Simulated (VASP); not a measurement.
# NbSi (CsCl type) (Pm-3m) in VASP: a series of runs

NbSi (CsCl type) is run at these levels: LDA; tasks: single point.

Program: VASP 6.6.1. These are calculated values, not measurements. Logs are shortened: lines on timing, memory, paths and dates and some standing lists are left out, and cuts for length are marked.

## (1) The cell of the first run

It takes space group Pm-3m (No. 221, cubic). The conventional cell has a = 3.110 Å, b = 3.110 Å, c = 3.110 Å, α = 90.00°, β = 90.00°, γ = 90.00°. Nb (site symmetry m-3m) has 8 Si at 2.69 Å and 6 Nb at 3.11 Å within 3.6 Å. Within 3.6 Å of Si (site symmetry m-3m) lie 8 Nb at 2.69 Å and 6 Si at 3.11 Å.

## (2) Single point, LDA (15.04 Å³/atom)

INCAR reads:

```
  ALGO = Normal
  EDIFF = 1E-6
  ENCUT = 500
  GGA_COMPAT = F
  ISIF = 2
  ISMEAR = -1
  LASPH = T
  LCHARG = T
  LELF = T
  LREAL = F
  LVHAR = T
  LWAVE = F
  NBANDS = 16
  NELM = 120
  PREC = Accurate
  SIGMA = 0.1
```

KPOINTS reads:

```
k-points
0
Gamma
  14 14 14
```

POSCAR reads:

```
NbSi
1.0
    3.1099964734      0.0000000000      0.0000000000
    0.0000000000      3.1099964734      0.0000000000
    0.0000000000      0.0000000000      3.1099964734
Nb Si
1 1
Direct
    0.0000000000      0.0000000000      0.0000000000
    0.5000000000      0.5000000000      0.5000000000
```

Potentials or basis: VASP PAW LDA potentials, release 64 (Nb_sv, Si).

Run with:

```bash
$ cat potpaw_LDA.64/Nb_sv/POTCAR potpaw_LDA.64/Si/POTCAR > POTCAR
$ mpirun -np 1 vasp_std > vasp.out
```

OUTCAR:

```text
EDIFF = 1E-6
   ENCUT = 500
   ISIF = 2
   ISMEAR = -1
   LASPH = T
   LREAL = F
   NELM = 120
   PREC = Accurate

 ion  position               nearest neighbor table
   1  0.000  0.000  0.000-   2 2.69   2 2.69   2 2.69   2 2.69   2 2.69   2 2.69   2 2.69   2 2.69

   2  0.500  0.500  0.500-   1 2.69   1 2.69   1 2.69   1 2.69   1 2.69   1 2.69   1 2.69   1 2.69

  LATTYP: Found a simple cubic cell.
 ALAT       =     3.1099964734

  Lattice vectors:

 A1 = (   3.1099964734,   0.0000000000,   0.0000000000)
 A2 = (   0.0000000000,   3.1099964734,   0.0000000000)
 A3 = (   0.0000000000,   0.0000000000,   3.1099964734)

Analysis of symmetry for initial positions (statically):
=====================================================================
 Subroutine PRICEL returns:
 Original cell was already a primitive cell.

 Routine SETGRP: Setting up the symmetry group for a
 simple cubic supercell.

 Subroutine GETGRP returns: Found 48 space group operations
 (whereof 48 operations were pure point group operations)
 out of a pool of 48 trial point group operations.

The static configuration has the point symmetry O_h .

Analysis of symmetry for dynamics (positions and initial velocities):
=====================================================================
 Subroutine PRICEL returns:
 Original cell was already a primitive cell.

 Routine SETGRP: Setting up the symmetry group for a
 simple cubic supercell.

 Subroutine GETGRP returns: Found 48 space group operations
 (whereof 48 operations were pure point group operations)
 out of a pool of 48 trial point group operations.

The dynamic configuration has the point symmetry O_h .

 Subroutine INISYM returns: Found 48 space group operations
 (whereof 48 operations are pure point group operations),
 and found     1 'primitive' translations

----------------------------------------------------------------------------------------

                                     Primitive cell

  volume of cell :      30.0801

  direct lattice vectors                    reciprocal lattice vectors
     3.109996473  0.000000000  0.000000000     0.321543773  0.000000000  0.000000000
     0.000000000  3.109996473  0.000000000     0.000000000  0.321543773  0.000000000
     0.000000000  0.000000000  3.109996473     0.000000000  0.000000000  0.321543773

  length of vectors
     3.109996473  3.109996473  3.109996473     0.321543773  0.321543773  0.321543773

  position of ions in fractional coordinates (direct lattice)
     0.000000000  0.000000000  0.000000000
     0.500000000  0.500000000  0.500000000

  ion indices of the primitive-cell ions
   primitive index   ion index
                 1           1
                 2           2

----------------------------------------------------------------------------------------

 KPOINTS: k-points

Automatic generation of k-mesh.
 Grid dimensions read from file:
 generate k-points for:   14   14   14

 Generating k-lattice:

  Cartesian coordinates                     Fractional coordinates (reciprocal lattice)
     0.022967412  0.000000000  0.000000000     0.071428571  0.000000000  0.000000000
     0.000000000  0.022967412  0.000000000     0.000000000  0.071428571  0.000000000
     0.000000000  0.000000000  0.022967412     0.000000000  0.000000000  0.071428571

  Length of vectors
     0.022967412  0.022967412  0.022967412

  Shift w.r.t. Gamma in fractional coordinates (k-lattice)
     0.000000000  0.000000000  0.000000000

 Subroutine IBZKPT returns following result:
 ===========================================

 Found    120 irreducible k-points:

 Following reciprocal coordinates:
            Coordinates               Weight
  0.000000  0.000000  0.000000      1.000000
  0.071429  0.000000  0.000000      6.000000
  0.142857  0.000000  0.000000      6.000000
  0.214286  0.000000  0.000000      6.000000
  0.285714  0.000000  0.000000      6.000000
  0.357143  0.000000  0.000000      6.000000
[... 16 lines left out ...]
  0.285714  0.214286  0.000000     24.000000
  0.357143  0.214286  0.000000     24.000000
 [... further k-points ...]
   k-points           NKPTS =    120   k-points in BZ     NKDIM =    120   number of bands    NBANDS=     16
   number of dos      NEDOS =    301   number of ions     NIONS =      2
   total plane-waves  NPLWV =  13824
   dimension x,y,z NGX =    24 NGY =   24 NGZ =   24
   dimension x,y,z NGXF=    48 NGYF=   48 NGZF=   48
   ions per type =               1   1
   NGX,Y,Z   is equivalent  to a cutoff of  12.83, 12.83, 12.83 a.u.
   NGXF,Y,Z  is equivalent  to a cutoff of  25.66, 25.66, 25.66 a.u.
 SYSTEM =  unknown system
   PREC   = accura    normal or accurate (medium, high low for compatibility)
   ISTART =      0    job   : 0-new  1-cont  2-samecut
   ICHARG =      2    charge: 1-file 2-atom 10-const
   ISPIN  =      1    spin polarized calculation?
   LNONCOLLINEAR =      F non collinear calculations
   LSORBIT =      F    spin-orbit coupling
   LASPH  =      T    aspherical Exc in radial PAW
   ENCUT  =  500.0 eV  36.75 Ry    6.06 a.u.   5.67  5.67  5.67*2*pi/ulx,y,z
   NELM   =    120;   NELMIN=  2; NELMDL= -5     # of ELM steps
   EDIFF  = 0.1E-05   stopping-criterion for ELM
   LREAL  =      F    real-space projection
   EDIFFG = 0.1E-04   stopping-criterion for IOM
   NSW    =      0    number of steps for IOM
   IBRION =     -1    ionic relax: 0-MD 1-quasi-New 2-CG
   NFREE  =      0    steps in history (QN), initial steepest desc. (CG)
   ISIF   =      2    stress and relaxation
   ISYM   =      2    0-nonsym 1-usesym 2-fastsym
   POTIM  = 0.5000    time-step for ionic-motion
   TEBEG  =    0.0;   TEEND  =   0.0 temperature during run
   PSTRESS=    0.0 pullay stress
   NELECT =      17.0000    total number of electrons
   NUPDOWN=      -1.0000    fix difference up-down
   EMIN   =  10.00;   EMAX   =-10.00  energy-range for DOS
   EFERMI =   0.00;   METHOD = LEGACY
   ISMEAR =    -1;   SIGMA  =   0.10  broadening in eV -4-tet -1-fermi 0-gaus
   EFERMI_NEDOS =   21; number of points for ismear=-14 and -15
   IALGO  =     38    algorithm
   IMIX   =      4    mixing-type and parameters
     AMIX     =   0.40;   BMIX     =  1.00
     AMIX_MAG =   1.60;   BMIX_MAG =  1.00
  volume/ion in A,a.u.               =      15.04       101.50
  Fermi-wavevector in a.u.,A,eV,Ry     =   1.353520  2.557781 24.926084  1.832016
  Thomas-Fermi vector in A             =   2.480768
   LORBIT       =      0    0 simple, 1 ext, 2 COOP (PROOUT), +10 PAW based schemes
   GGA     = CA    functional components
   LHFCALC =     F    Hartree Fock is set to
   AEXX    =    0.0000 exact exchange contribution
   IVDW    =     0    specifies the selected vdW correction
   LEPSILON=     F    determine dielectric tensor
   LRPA    =     F    only Hartree local field effects (RPA)
 non-spin polarized calculation
  energy-cutoff  :      500.00
  volume of cell :       30.08
 maximum number of plane-waves:       784
 NGX is ok and might be reduce to    24

 number of electron      17.0000000 magnetization

 Free energy of the ion-electron system (eV)
  ---------------------------------------------------
  ext. energy  EPLUGINS =         0.00000000
  ---------------------------------------------------
  free energy    TOTEN  =       -17.75191490 eV

  energy without entropy =      -17.70193095  energy(sigma->0) =      -17.72692292

 E-fermi :  11.6367     XC(G=0): -12.4335

 val. band max:       11.6207366919   @ k =   0.5000   0.2143   0.1429
 cond. band min:      11.6440007129   @ k =   0.3571   0.3571   0.0714
 fundamental gap:      0.0232640210
 Fermi energy:        11.6366659925

 k-point     1 :       0.0000    0.0000    0.0000
  band No.  band energies     occupation
      1     -42.5962      2.00000
      2     -18.6653      2.00000
      3     -18.6653      2.00000
      4     -18.6653      2.00000
      5       0.3888      2.00000
      6       8.7962      2.00000
[... 8 lines left out ...]
     15      22.0550      0.00000
     16      22.0550      0.00000

 k-point     2 :       0.0714    0.0000    0.0000
  band No.  band energies     occupation
      1     -42.5940      2.00000
      2     -18.6920      2.00000
      3     -18.6629      2.00000
      4     -18.6629      2.00000
      5       0.4824      2.00000
      6       8.7794      2.00000
[... 8 lines left out ...]
     15      21.8393      0.00000
     16      22.3916      0.00000

 k-point     3 :       0.1429    0.0000    0.0000
  band No.  band energies     occupation
      1     -42.5878      2.00000
      2     -18.7662      2.00000
      3     -18.6561      2.00000
      4     -18.6561      2.00000
      5       0.7575      2.00000
      6       8.6510      2.00000
[... 8 lines left out ...]
     15      21.9414      0.00000
     16      23.5920      0.00000

 k-point     4 :       0.2143    0.0000    0.0000
  band No.  band energies     occupation
      1     -42.5789      2.00000
      2     -18.8718      2.00000
      3     -18.6463      2.00000
      4     -18.6463      2.00000
      5       1.1988      2.00000
      6       8.2447      2.00000
[... 8 lines left out ...]
     15      21.9993      0.00000
     16      25.2643      0.00000
[... 324 lines left out ...]
 k-point    22 :       0.2143    0.2143    0.0000
  band No.  band energies     occupation
      1     -42.5618      2.00000
      2     -18.8574      2.00000
      3     -18.8363      2.00000
      4     -18.6276      2.00000
      5       1.8866      2.00000
      6       8.3793      2.00000
[... 8 lines left out ...]
     15      23.6532      0.00000
     16      23.8494      0.00000

 k-point    23 :       0.2857    0.2143    0.0000
  band No.  band energies     occupation
      1     -42.5520      2.00000
      2     -18.9596      2.00000
      3     -18.8316      2.00000
      4     -18.6168      2.00000
      5       2.3622      2.00000
      6       7.7610      2.00000
[... 8 lines left out ...]
     15      22.6976      0.00000
     16      23.7587      0.00000

 k-point    24 :       0.3571    0.2143    0.0000
  band No.  band energies     occupation
      1     -42.5432      2.00000
      2     -19.0583      2.00000
      3     -18.8192      2.00000
      4     -18.6072      2.00000
      5       2.8936      2.00000
      6       7.0193      2.00000
[... 8 lines left out ...]
     15      21.4913      0.00000
     16      23.5318      0.00000

 [... further k-points ...]

------------------------ aborting loop because EDIFF is reached ----------------------------------------

  FORCE on cell =-STRESS in cart. coord.  units (eV):
  Direction    XX          YY          ZZ          XY          YZ          ZX
  --------------------------------------------------------------------------------------
  -------------------------------------------------------------------------------------
  Total        0.0043234      0.0043234      0.0043234     -0.0000000      0.0000000     -0.0000000
  in kB        0.2302800      0.2302800      0.2302800     -0.0000000      0.0000000     -0.0000000
  external PRESSURE =       0.2302800 kB  Pullay stress =       0.0000000 kB

 VOLUME and BASIS-vectors are now :
 -----------------------------------------------------------------------------
  energy-cutoff  :      500.00
  volume of cell :       30.08
      direct lattice vectors                 reciprocal lattice vectors
     3.109996473  0.000000000  0.000000000     0.321543773  0.000000000  0.000000000
     0.000000000  3.109996473  0.000000000     0.000000000  0.321543773  0.000000000
     0.000000000  0.000000000  3.109996473     0.000000000  0.000000000  0.321543773

 POSITION                                       TOTAL-FORCE (eV/Angst)
 -----------------------------------------------------------------------------------
      0.00000      0.00000      0.00000         0.000000      0.000000      0.000000
      1.55500      1.55500      1.55500         0.000000      0.000000      0.000000
 -----------------------------------------------------------------------------------
    total drift:                               -0.000000      0.000000      0.000000

  FREE ENERGIE OF THE ION-ELECTRON SYSTEM (eV)
  ---------------------------------------------------
  free  energy   TOTEN  =       -17.7519149000 eV

  energy  without entropy=      -17.7019309497  energy(sigma->0) =      -17.72692292
```

It took 19 s on 1 thread of Intel Xeon (Emerald Rapids), shared host; peak memory 0.17 GiB.

Results:

```yaml
Free_energy: -17.7519 eV
Pressure: 0.0 GPa
Band_gap_on_the_k_mesh: zero (an odd number of electrons rules out a gap without spin polarisation)
```

Caveat: an odd number of electrons without spin polarisation forces a metal; a magnetic or distorted state may lie lower.

## (3) Single point, LDA (12.03 Å³/atom)

This run uses another cell than the first one, of 12.03 Å³/atom.

INCAR reads:

```
PREC = Accurate ; ENCUT = 500
EDIFF = 1E-6 ; ISMEAR = -1
SIGMA = 0.1 ; LREAL = False
LASPH = True ; NELM = 120
ALGO = Normal ; ISIF = 2
LWAVE = False ; LCHARG = False
GGA = CA ; NBANDS = 16
GGA_COMPAT = False
```

KPOINTS reads:

```
regular mesh
0
Gamma
  14 14 14
```

POSCAR reads:

```
NbSi
1.0
    2.8870649807      0.0000000000      0.0000000000
    0.0000000000      2.8870649807      0.0000000000
    0.0000000000      0.0000000000      2.8870649807
Nb Si
1 1
Direct
    0.0000000000      0.0000000000      0.0000000000
    0.5000000000      0.5000000000      0.5000000000
```

Potentials or basis: VASP PAW LDA potentials, release 64 (Nb_sv, Si).

Run with:

```bash
$ cat potpaw_LDA.64/Nb_sv/POTCAR potpaw_LDA.64/Si/POTCAR > POTCAR
$ mpirun -np 1 vasp_std > vasp.out
```

It took 19 s on 1 thread of Intel Xeon 8481C, shared host; peak memory 0.16 GiB.

Results (log left out):

* Free energy: -16.7207 eV
* Pressure: 65.8 GPa
* Band gap on the k mesh: zero (an odd number of electrons rules out a gap without spin polarisation)

Levels at points of the mesh, in eV from the Fermi level:
```csv
k point,band 6,band 7,band 8,band 9,band 10,band 11,band 12,band 13
"(0.00, 0.00, 0.00)",-4.04,-4.04,2.93,2.93,2.93,3.43,3.43,3.43
"(0.50, 0.00, 0.00)",-7.48,-2.39,-1.56,-1.56,3.71,4.80,5.92,10.30
"(0.50, 0.50, 0.00)",-2.93,-2.93,-2.92,0.03,0.03,5.84,5.88,7.20
"(0.50, 0.50, 0.50)",-6.79,-6.79,-3.21,5.20,5.20,5.20,6.12,6.12
```

Caveat: the cell stands under pressure; an odd number of electrons without spin polarisation forces a metal; a magnetic or distorted state may lie lower.

The gap in the log of VASP goes by the Fermi energy; the results here count the filled bands.